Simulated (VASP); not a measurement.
A run of VASP 6.6.1:

The input INCAR:

```
SYSTEM = HgTe
ALGO = Normal
EDIFF = 1E-8
ENCUT = 500
GGA = PE
GGA_COMPAT = .FALSE.
IBRION = 8
ISIF = 2
ISMEAR = 0
LASPH = .TRUE.
LCHARG = .TRUE.
LREAL = .FALSE.
LWAVE = .FALSE.
NBANDS = 16
NELM = 120
NSW = 1
PREC = Accurate
SIGMA = 0.01
```

File KPOINTS:

```
k-points
0
G
  6 6 6
  0 0 0
```

File POSCAR:

```
HgTe
1.0
    0.0000000000      3.2145000000      3.2145000000
    3.2145000000      0.0000000000      3.2145000000
    3.2145000000      3.2145000000      0.0000000000
Hg Te
1 1
Direct
    0.0000000000      0.0000000000      0.0000000000
    0.2500000000      0.2500000000      0.2500000000
```

Potentials or basis: VASP PAW PBE potentials, release 64 (Hg, Te).

The run is started by

```bash
$ cat potpaw_PBE.64/Hg/POTCAR potpaw_PBE.64/Te/POTCAR > POTCAR
$ mpirun -np 1 vasp_std > vasp.out
```

Hardware: 1 thread of Intel Xeon 8481C (shared host).

Estimate the wall time of this run.

Wall time 3.1 min on 1 thread of Intel Xeon 8481C, with other jobs on the host, peak memory 0.31 GiB. Counts: scf iterations 43, k points 16.
